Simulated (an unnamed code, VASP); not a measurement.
This is a calculation of CsLiCr2Te2S3 for the unnamed code.

File input.yaml:

```yaml
crystal:
  lattice:
    - [3.3412726936, 1.9290816944, 6.9253830497]
    - [-3.3412726936, 1.9290816944, 6.9253830497]
    - [0.0, -3.858173455, 6.9253830497]
  atoms:
    - { symbol: Cs, position: [0.0, 0.0, 0.0] }
    - { symbol: Li, position: [0.5, 0.5, 0.5] }
    - { symbol: Cr, position: [0.79848, 0.79848, 0.79848], spin: 3.0 }
    - { symbol: Cr, position: [0.20152, 0.20152, 0.20152], spin: 3.0 }
    - { symbol: Te, position: [0.6799, 0.6799, 0.6799] }
    - { symbol: Te, position: [0.3201, 0.3201, 0.3201] }
    - { symbol: S, position: [0.13626, 0.86374, 0.5] }
    - { symbol: S, position: [0.5, 0.13626, 0.86374] }
    - { symbol: S, position: [0.86374, 0.5, 0.13626] }
kpoints:
  mp_grid: { grid: [4, 4, 4] }
scf:
  occupations: { method: fermi_dirac, width: 0.05 }
hamiltonian:
  xc: pbe
  pseudopotentials: { kind: all_electron, lapw: { basis_error: 0.003 } }
magnetization:
  spin_polarized: true
output:
  forces: true
  stress: true
  eigenvalues: true
```

Potentials or basis: all-electron LAPW, scalar-relativistic.

Command:

```console
$ dft run input.yaml --threads 8 --pin off --max-ram 24576MiB --backend cpu --events-out ev --progress --plain --runs-dir out
```

Task: Set up the same calculation for VASP 6.6.1. Potentials there: VASP PAW PBE potentials, release 64 (Cs_sv, Li_sv, Cr_pv, Te, S).

Result: As run (the cutoff follows the program's own potentials):

The input INCAR:

```
SYSTEM = CsLiCr2Te2S3
PREC = Accurate ; ENCUT = 520
EDIFF = 1E-7 ; ISMEAR = -1
SIGMA = 0.05 ; LREAL = .FALSE.
LASPH = .TRUE. ; NELM = 150
ALGO = Normal ; ISIF = 2
LWAVE = .FALSE. ; LCHARG = .FALSE.
ISPIN = 2 ; MAGMOM = 0 0 3 3 0 0 0 0 0
LORBIT = 11 ; LMAXMIX = 4
GGA = PE ; NBANDS = 47
```

File KPOINTS:

```
regular mesh
0
G
  4 4 4
  0 0 0
```

Contents of POSCAR:

```
CsLiCr2Te2S3
1.0
    3.3412726936      1.9290816944      6.9253830497
   -3.3412726936      1.9290816944      6.9253830497
    0.0000000000     -3.8581734550      6.9253830497
Cs Li Cr Te S
1 1 2 2 3
Direct
    0.0000000000      0.0000000000      0.0000000000
    0.5000000000      0.5000000000      0.5000000000
    0.7984800000      0.7984800000      0.7984800000
    0.2015200000      0.2015200000      0.2015200000
    0.6799000000      0.6799000000      0.6799000000
    0.3201000000      0.3201000000      0.3201000000
    0.1362600000      0.8637400000      0.5000000000
    0.5000000000      0.1362600000      0.8637400000
    0.8637400000      0.5000000000      0.1362600000
```

Potentials or basis: VASP PAW PBE potentials, release 64 (Cs_sv, Li_sv, Cr_pv, Te, S).

Run with:

```console
$ cat potpaw_PBE.64/Cs_sv/POTCAR potpaw_PBE.64/Li_sv/POTCAR potpaw_PBE.64/Cr_pv/POTCAR potpaw_PBE.64/Te/POTCAR potpaw_PBE.64/S/POTCAR > POTCAR
$ mpirun -np 1 vasp_std > vasp.out
```

Both were run:

|  | VASP | unnamed code | unnamed code less VASP |
| --- | --- | --- | --- |
| gap on the k mesh at the Fermi level (eV) | none | none | - |
| rms of the force components (eV/Å) | 0.051 | 0.052 | +0.0007 |
| net moment per atom (μB) | 0.44 | 0.44 | 0.000 |
| size of the moment on the site where the two differ most (μB) | 2.37 | 2.30 | -0.069 |

Site moments also hang on the region over which each program counts them. Atom by atom the forces differ by 0.001 eV/Å (rms over components). A gap of «none» marks a metal or a gap that the smearing closes. The unnamed code ran all-electron here, and VASP with PAW potentials.

Neither program's run includes spin-orbit coupling. Noted on VASP's run: the cutoff is under 1.25 times that of the potentials, so the pressure is a little rough. Noted on the unnamed code's run: the k mesh is thin for a metal, which can move the energy by tens of meV per atom.

Run times:

- unnamed code: 33 s of wall time on 8 threads of an Intel Xeon 6975P-C (Granite Rapids), started by `dft run input.yaml --threads 8 --pin off --max-ram 24576MiB --backend cpu --events-out ev --progress --plain --runs-dir out`.

Each run was timed once on a host shared with other jobs, which can slow it. A time includes anything else that the run computed. The unnamed code was a development build. These times show the scale of the cost.
